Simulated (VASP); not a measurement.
# Ge (I4_1/amd) in VASP: relaxation of cell and atoms with PBE

Aim: the relaxation of cell and atoms of Ge with PBE.

Everything below comes from runs of VASP 6.6.1. Logs are shortened: lines on timing, memory, paths and dates and some standing lists are left out, and cuts for length are marked.

**1. The cell of the first run**

The structure is tetragonal, space group I4_1/amd (No. 141). The conventional cell has a = 4.168 Å, b = 4.168 Å, c = 2.265 Å, α = 90.00°, β = 90.00°, γ = 90.00°. Within 2.9 Å of Ge (site symmetry -4m2) lie 10 Ge at 2.16 to 2.69 Å.

**2. Relaxation of cell and atoms, PBE, target pressure 220 GPa, at which the enthalpy is minimised**

Input file INCAR:

```
SYSTEM = Ge
  ALGO = Normal
  EDIFF = 1E-6
  EDIFFG = -0.005
  ENCUT = 600
  GGA = PE
  IBRION = 2
  ISIF = 3
  ISMEAR = -1
  LASPH = .True.
  LCHARG = .False.
  LREAL = .False.
  LWAVE = .False.
  NELM = 100
  NSW = 32
  PREC = Accurate
  PSTRESS = 2200.0
  SIGMA = 0.05
```

Input file KPOINTS:

```
k-points
0
Gamma
  19 19 19
  0 0 0
```

Input file POSCAR:

```
Ge
1.0
   -2.0840306009      2.0840306009      1.1325619655
    2.0840306009     -2.0840306009      1.1325619655
    2.0840306009      2.0840306009     -1.1325619655
Ge
2
Direct
   -0.3750000000     -0.1250000000     -0.2500000000
    0.3750000000      0.1250000000      0.2500000000
```

Potentials or basis: VASP PAW PBE potentials, release 64 (Ge_d).

Command:

```bash
> cat potpaw_PBE.64/Ge_d/POTCAR > POTCAR
> mpirun -np 1 vasp_std > vasp.out
```

OUTCAR:

```text
SYSTEM = Ge
   EDIFF = 1E-6
   EDIFFG = -0.005
   ENCUT = 600
   GGA = PE
   IBRION = 2
   ISIF = 3
   ISMEAR = -1
   LASPH = .True.
   LREAL = .False.
   NELM = 100
   NSW = 32
   PREC = Accurate
   PSTRESS = 2200.0

 ion  position               nearest neighbor table
   1  0.625  0.875  0.750-   2 2.16   2 2.16   2 2.16   2 2.16   2 2.69   2 2.69   2 2.69   2 2.69

   2  0.375  0.125  0.250-   1 2.16   1 2.16   1 2.16   1 2.16   1 2.69   1 2.69   1 2.69   1 2.69

  LATTYP: Found a body centered tetragonal cell.
 ALAT       =     4.1680612018
 C/A-ratio  =     0.5434478577

  Lattice vectors:

 A1 = (  -2.0840306009,   2.0840306009,   1.1325619655)
 A2 = (   2.0840306009,  -2.0840306009,   1.1325619655)
 A3 = (   2.0840306009,   2.0840306009,  -1.1325619655)

Analysis of symmetry for initial positions (statically):
=====================================================================
 Subroutine PRICEL returns:
 Original cell was already a primitive cell.

 Routine SETGRP: Setting up the symmetry group for a
 body centered tetragonal supercell.

 Subroutine GETGRP returns: Found 16 space group operations
 (whereof  4 operations were pure point group operations)
 out of a pool of 16 trial point group operations.

The static configuration has the point symmetry C_2h.
 The point group associated with its full space group is D_4h.

Analysis of symmetry for dynamics (positions and initial velocities):
=====================================================================
 Subroutine PRICEL returns:
 Original cell was already a primitive cell.

 Routine SETGRP: Setting up the symmetry group for a
 body centered tetragonal supercell.

 Subroutine GETGRP returns: Found 16 space group operations
 (whereof  4 operations were pure point group operations)
 out of a pool of 16 trial point group operations.

The dynamic configuration has the point symmetry C_2h.
 The point group associated with its full space group is D_4h.

 Subroutine INISYM returns: Found 16 space group operations
 (whereof  4 operations are pure point group operations),
 and found     1 'primitive' translations

----------------------------------------------------------------------------------------

                                     Primitive cell

  volume of cell :      19.6757

  direct lattice vectors                    reciprocal lattice vectors
    -2.084030601  2.084030601  1.132561966     0.000000000  0.239919702  0.441476948
     2.084030601 -2.084030601  1.132561966     0.239919702  0.000000000  0.441476948
     2.084030601  2.084030601 -1.132561966     0.239919702  0.239919702  0.000000000

  length of vectors
     3.157382412  3.157382412  3.157382412     0.502457320  0.502457320  0.339297696

  position of ions in fractional coordinates (direct lattice)
     0.625000000  0.875000000  0.750000000
     0.375000000  0.125000000  0.250000000

  ion indices of the primitive-cell ions
   primitive index   ion index
                 1           1
                 2           2

----------------------------------------------------------------------------------------

 KPOINTS: k-points

Automatic generation of k-mesh.
 Grid dimensions read from file:
 generate k-points for:   19   19   19

 Generating k-lattice:

  Cartesian coordinates                     Fractional coordinates (reciprocal lattice)
     0.000000000  0.012627353  0.023235629     0.052631579  0.000000000  0.000000000
     0.012627353  0.000000000  0.023235629     0.000000000  0.052631579  0.000000000
     0.012627353  0.012627353  0.000000000     0.000000000  0.000000000  0.052631579

  Length of vectors
     0.026445122  0.026445122  0.017857773

  Shift w.r.t. Gamma in fractional coordinates (k-lattice)
     0.000000000  0.000000000  0.000000000

 Subroutine IBZKPT returns following result:
 ===========================================

 Found    550 irreducible k-points:

 Following reciprocal coordinates:
            Coordinates               Weight
  0.000000  0.000000  0.000000      1.000000
  0.052632  0.000000  0.000000      8.000000
  0.105263  0.000000  0.000000      8.000000
  0.157895  0.000000  0.000000      8.000000
  0.210526  0.000000  0.000000      8.000000
  0.263158  0.000000  0.000000      8.000000
[... 16 lines left out ...]
 -0.315789  0.052632 -0.000000     16.000000
 -0.263158  0.052632  0.000000     16.000000
 [... further k-points ...]
   k-points           NKPTS =    550   k-points in BZ     NKDIM =    550   number of bands    NBANDS=     18
   number of dos      NEDOS =    301   number of ions     NIONS =      2
   total plane-waves  NPLWV =  21952
   dimension x,y,z NGX =    28 NGY =   28 NGZ =   28
   dimension x,y,z NGXF=    56 NGYF=   56 NGZF=   56
   ions per type =               2
   NGX,Y,Z   is equivalent  to a cutoff of  14.74, 14.74, 14.74 a.u.
   NGXF,Y,Z  is equivalent  to a cutoff of  29.49, 29.49, 29.49 a.u.
 SYSTEM =  Ge
   PREC   = accura    normal or accurate (medium, high low for compatibility)
   ISTART =      0    job   : 0-new  1-cont  2-samecut
   ICHARG =      2    charge: 1-file 2-atom 10-const
   ISPIN  =      1    spin polarized calculation?
   LNONCOLLINEAR =      F non collinear calculations
   LSORBIT =      F    spin-orbit coupling
   LASPH  =      T    aspherical Exc in radial PAW
   ENCUT  =  600.0 eV  44.10 Ry    6.64 a.u.   6.31  6.31  6.31*2*pi/ulx,y,z
   NELM   =    100;   NELMIN=  2; NELMDL= -5     # of ELM steps
   EDIFF  = 0.1E-05   stopping-criterion for ELM
   LREAL  =      F    real-space projection
   EDIFFG = -.5E-02   stopping-criterion for IOM
   NSW    =     32    number of steps for IOM
   IBRION =      2    ionic relax: 0-MD 1-quasi-New 2-CG
   NFREE  =      1    steps in history (QN), initial steepest desc. (CG)
   ISIF   =      3    stress and relaxation
   ISYM   =      2    0-nonsym 1-usesym 2-fastsym
   POTIM  = 0.5000    time-step for ionic-motion
   TEBEG  =    0.0;   TEEND  =   0.0 temperature during run
   PSTRESS= 2200.0 pullay stress
   NELECT =      28.0000    total number of electrons
   NUPDOWN=      -1.0000    fix difference up-down
   EMIN   =  10.00;   EMAX   =-10.00  energy-range for DOS
   EFERMI =   0.00;   METHOD = LEGACY
   ISMEAR =    -1;   SIGMA  =   0.05  broadening in eV -4-tet -1-fermi 0-gaus
   EFERMI_NEDOS =   21; number of points for ismear=-14 and -15
   IALGO  =     38    algorithm
   IMIX   =      4    mixing-type and parameters
     AMIX     =   0.40;   BMIX     =  1.00
     AMIX_MAG =   1.60;   BMIX_MAG =  1.00
  volume/ion in A,a.u.               =       9.84        66.39
  Fermi-wavevector in a.u.,A,eV,Ry     =   1.841411  3.479763 46.134572  3.390795
  Thomas-Fermi vector in A             =   2.893539
   LORBIT       =      0    0 simple, 1 ext, 2 COOP (PROOUT), +10 PAW based schemes
   GGA     = PE    functional components
   LHFCALC =     F    Hartree Fock is set to
   AEXX    =    0.0000 exact exchange contribution
   IVDW    =     0    specifies the selected vdW correction
   LEPSILON=     F    determine dielectric tensor
   LRPA    =     F    only Hartree local field effects (RPA)
 conjugate gradient relaxation of ions
 non-spin polarized calculation
  energy-cutoff  :      600.00
  volume of cell :       19.68
 maximum number of plane-waves:       675
 NGX is ok and might be reduce to    28

--------------------------------------- Ionic step        1  -------------------------------------------

 number of electron      27.9999987 magnetization

 Free energy of the ion-electron system (eV)
  ---------------------------------------------------
  ext. energy  EPLUGINS =         0.00000000
  ---------------------------------------------------
  free energy    TOTEN  =        -1.63489962 eV

  energy without entropy =       -1.63095279  energy(sigma->0) =       -1.63292620

------------------------ aborting loop because EDIFF is reached ----------------------------------------

  FORCE on cell =-STRESS in cart. coord.  units (eV):
  Direction    XX          YY          ZZ          XY          YZ          ZX
  --------------------------------------------------------------------------------------
  -------------------------------------------------------------------------------------
  Total       27.0888449     27.0888449     27.1260123      0.0000000     -0.0000000     -0.0000000
  in kB     2205.8243252   2205.8243252   2208.8508353      0.0000000     -0.0000000     -0.0000000
  external PRESSURE =       6.8331619 kB  Pullay stress =    2200.0000000 kB
[... 289 lines left out ...]
  enthalpy is  TOTEN    =        25.3823614037 eV   P V=       27.0558113943

--------------------------------------- Ionic step        9  -------------------------------------------

 number of electron      27.9999986 magnetization

 Free energy of the ion-electron system (eV)
  ---------------------------------------------------
  ext. energy  EPLUGINS =         0.00000000
  ---------------------------------------------------
  free energy    TOTEN  =        -1.66694508 eV

  energy without entropy =       -1.66300073  energy(sigma->0) =       -1.66497291

 E-fermi :  16.5540     XC(G=0): -14.9433

 val. band max:       16.5510011632   @ k =  -0.1579   0.4737   0.1053
 cond. band min:      16.5555201452   @ k =  -0.1053  -0.4737   0.0526
 fundamental gap:      0.0045189821
 Fermi energy:        16.5540231769

 k-point     1 :       0.0000    0.0000    0.0000
  band No.  band energies     occupation
      1     -10.2938      2.00000
      2     -10.1096      2.00000
      3     -10.0047      2.00000
      4      -9.9535      2.00000
      5      -9.3088      2.00000
      6      -9.3088      2.00000
[... 10 lines left out ...]
     17      28.9897      0.00000
     18      30.6957      0.00000
[... 466 lines left out ...]
      2      -9.9329      2.00000
      3      -9.8372      2.00000
      4      -9.6976      2.00000
      5      -9.5317      2.00000
      6      -9.3794      2.00000
[... 10 lines left out ...]
     17      22.8704      0.00000
     18      24.6227      0.00000

 [... further k-points ...]

------------------------ aborting loop because EDIFF is reached ----------------------------------------

  FORCE on cell =-STRESS in cart. coord.  units (eV):
  Direction    XX          YY          ZZ          XY          YZ          ZX
  --------------------------------------------------------------------------------------
  -------------------------------------------------------------------------------------
  Total       27.0421364     27.0421364     27.0497487     -0.0000000      0.0000000      0.0000000
  in kB     2199.4172585   2199.4172585   2200.0363917     -0.0000000      0.0000000      0.0000000
  external PRESSURE =      -0.3763637 kB  Pullay stress =    2200.0000000 kB
[... 17 lines left out ...]
  FREE ENERGIE OF THE ION-ELECTRON SYSTEM (eV)
  ---------------------------------------------------
  free  energy   TOTEN  =        -1.6669450841 eV

  energy  without entropy=       -1.6630007317  energy(sigma->0) =       -1.66497291

  enthalpy is  TOTEN    =        25.3823561831 eV   P V=       27.0493012672

 reached required accuracy - stopping structural energy minimisation
```

Wall time 20 min (1 thread of Intel Xeon 8259CL, shared host); peak memory 0.3 GiB.

What came out:

* Free energy: -1.6669 eV
* Relaxed volume: 9.85 Å³/atom
* Relaxed cell: a = 3.158 Å, b = 3.158 Å, c = 3.158 Å, α = 97.40°, β = 97.40°, γ = 137.95°
* Space group after relaxing (to 0.1 Å): I4_1/amd (No. 141)
* Energy change on relaxing (the run minimises the enthalpy): -16.0 meV/atom
* Ionic steps: 9
* Pressure after relaxing: 220.0 GPa
* Band gap on the k mesh: zero (bands 14 and 15 overlap by 10.65 eV)

The path:
```csv
step,energy change (eV),largest force (eV/Å),pressure (GPa),volume (Å³)
1,0.0000,0.0000,220.68,19.68
2,-0.1632,0.0000,215.89,19.80
3,-0.0272,0.0000,219.88,19.70
4,-0.0237,0.0000,220.30,19.69
5,-0.0263,0.0000,219.81,19.69
6,-0.0250,0.0000,220.02,19.69
7,-0.0255,0.0000,220.21,19.69
8,-0.0386,0.0000,219.76,19.70
9,-0.0320,0.0000,219.96,19.70
```

Final structure:
```cif
data_structure
_symmetry_space_group_name_H-M 'P 1'
_symmetry_Int_Tables_number 1
_cell_length_a 3.1584
_cell_length_b 3.1584
_cell_length_c 3.1584
_cell_angle_alpha 97.396
_cell_angle_beta 97.396
_cell_angle_gamma 137.948
_cell_volume 19.70
loop_
_atom_site_label
_atom_site_type_symbol
_atom_site_fract_x
_atom_site_fract_y
_atom_site_fract_z
_atom_site_occupancy
Ge1 Ge 0.62500 0.87500 0.75000 1
Ge2 Ge 0.37500 0.12500 0.25000 1
```

Caveat: the cell is relaxed towards a set pressure, so the run minimises the enthalpy, not the energy.
